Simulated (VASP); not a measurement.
**MgI2: single point with PBE+D4**

System: MgI2, a sheet with vacuum.

```
I Mg
1.0
     4.20000    0.00000    0.00000
    -2.10000    3.63731    0.00000
     0.00000    0.00000   17.40000
I Mg
2 1
Direct
  0.33333 0.66667 0.40230
  0.66667 0.33333 0.59770
  0.00000 0.00000 0.50000
```

* Program: VASP 6.6.1
* Task: single point
* Functional: PBE
* Dispersion: D4
* Potentials or basis: VASP PAW PBE potentials, release 64 (I, Mg)
* Cutoff: 520 eV
* k mesh: 12 × 12 × 1
* Occupations: gaussian, width 0.03 eV
* Spin: no spin polarisation
* Dipole correction: yes
* Further INCAR settings: ALGO = Normal; EDIFF = 1e-06; NBANDS = 15; NELMDL = -8

```json
{
  "Largest force": "0.226 eV/Å",
  "Band gap on the k mesh": "3.59 eV (least direct gap 3.92 eV)",
  "Dispersion energy per atom": "-0.220 eV"
}
```

Forces on the atoms (eV/Å):
```
I    0.000  0.000  0.226
I    0.000  0.000 -0.226
Mg   0.000  0.000  0.000
```

Levels at points of the mesh, in eV from the valence-band top:
```tsv
k point	band 5	band 6	band 7	band 8	band 9	band 10	band 11	band 12
(0.00, 0.00, 0.00)	-0.25	-0.25	0.00	0.00	3.92	4.89	6.02	6.16
(0.50, 0.00, 0.00)	-1.30	-1.09	-0.67	-0.42	3.59	5.44	5.71	6.56
```

It took 110 s on 1 thread of Intel(R) Xeon(R) Processor (Emerald Rapids), on a shared host, peak memory 0.4 GiB.

Caveat: spin-orbit coupling is left out, which moves the levels of the heavy elements.
